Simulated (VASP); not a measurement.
Input of a VASP 6.6.1 run:

File INCAR:

```
SYSTEM = B6C
PREC = Accurate
ENCUT = 600
EDIFF = 1E-7
ISMEAR = 0
SIGMA = 0.2
LREAL = .FALSE.
LASPH = .TRUE.
NELM = 120
ALGO = Normal
ISIF = 3
LWAVE = .FALSE.
LCHARG = .FALSE.
GGA = PE
IBRION = 2
NSW = 36
EDIFFG = -0.08
GGA_COMPAT = .FALSE.
NELMIN = 4
```

Contents of KPOINTS:

```
regular mesh
0
G
  4 4 4
  0 0 0
```

Contents of POSCAR:

```
B6C
1.0
   -2.6348995200      2.6348995200      2.6348995200
    2.6348995200     -2.6348995200      2.6348995200
    2.6348995200      2.6348995200     -2.6348995200
B C
6 1
Direct
    0.5000000000      0.7500000000      0.2500000000
    0.5000000000      0.2500000000      0.7500000000
    0.2500000000      0.5000000000      0.7500000000
    0.7500000000      0.5000000000      0.2500000000
    0.7500000000      0.2500000000      0.5000000000
    0.2500000000      0.7500000000      0.5000000000
    0.0000000000      0.0000000000      0.0000000000
```

Potentials or basis: VASP PAW PBE potentials, release 64 (B, C).

Launch:

```console
$ cat potpaw_PBE.64/B/POTCAR potpaw_PBE.64/C/POTCAR > POTCAR
$ mpirun -np 1 vasp_std > vasp.out
```

(1) Estimate the space group after relaxing (to 0.1 Å).

(2) Predict the band gap on the k mesh.

(3) Predict the relaxed volume.

Answers

(1) Im-3m (No. 229).

(2) zero (bands 11 and 12 overlap by 3.17 eV).

(3) 8.63 Å³/atom.

Caveat: the k points lie up to 0.45 Å⁻¹ apart in the final cell, too coarse for converged energies and pressures of a metal; the volume moved by over 15 % at a fixed basis, so the end points are rough; the highest band is partly filled, so the run has too few bands.

The PBE cell relaxation behind this (7 atoms in its input) took 28 s of wall time on one MPI rank of Intel Xeon (Emerald Rapids). The host was shared with other jobs.
